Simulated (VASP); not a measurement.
Set up this calculation in VASP 6.6.1, as the native input.

* Task: single point
* Functional: PBE
* Potentials or basis: VASP PAW PBE potentials, release 64 (Zn, Se)
* Cutoff: 500 eV
* k mesh: 4 × 4 × 4
* Occupations: gaussian, width 0.1 eV
* Spin: non-collinear spin, zero start, spin-orbit coupling
* Starting moments: [[0.0, 0.0, 0.0], [0.0, 0.0, 0.0]] μB
* Dipole correction: no
* Further INCAR settings: ALGO = Normal; EDIFF = 1e-06; NBANDS = 30

The structure of ZnSe lies in POSCAR:

```
ZnSe
1.0
    0.0000000000      2.8324425407      2.8324425407
    2.8324425407      0.0000000000      2.8324425407
    2.8324425407      2.8324425407      0.0000000000
Zn Se
1 1
Direct
    0.0000000000      0.0000000000      0.0000000000
    0.7500000000      0.7500000000      0.7500000000
```

These files were run (other wordings do the same):

INCAR

```
SYSTEM = ZnSe
PREC = Accurate ; ENCUT = 500
EDIFF = 1E-6 ; ISMEAR = 0
SIGMA = 0.1 ; LREAL = .FALSE.
LASPH = .TRUE. ; NELM = 200
ALGO = Normal ; ISIF = 2
LWAVE = .FALSE. ; LCHARG = .FALSE.
LNONCOLLINEAR = .TRUE. ; MAGMOM = 0 0 0 0 0 0
LORBIT = 11 ; LSORBIT = .TRUE.
GGA_COMPAT = .FALSE. ; LORBMOM = .TRUE.
GGA = PE ; NBANDS = 30
```

KPOINTS

```
regular mesh
0
G
  4 4 4
  0 0 0
```

Potentials or basis: VASP PAW PBE potentials, release 64 (Zn, Se).

Launch:

```bash
$ cat potpaw_PBE.64/Zn/POTCAR potpaw_PBE.64/Se/POTCAR > POTCAR
$ mpirun -np 1 vasp_ncl > vasp.out
```

Results of the run:

```yaml
Pressure: 2.8 GPa
Net_moment: 0.00 μB per cell
Valence_electrons_inside_the_program's_atomic_spheres: Zn 10.77; Se 3.91
```

Caveat: the k points lie up to 0.48 Å⁻¹ apart.

Run time: 33 s on 1 thread of AMD EPYC 7R43 64-Core Processor (Zen 3), on a shared host, peak memory 0.23 GiB.
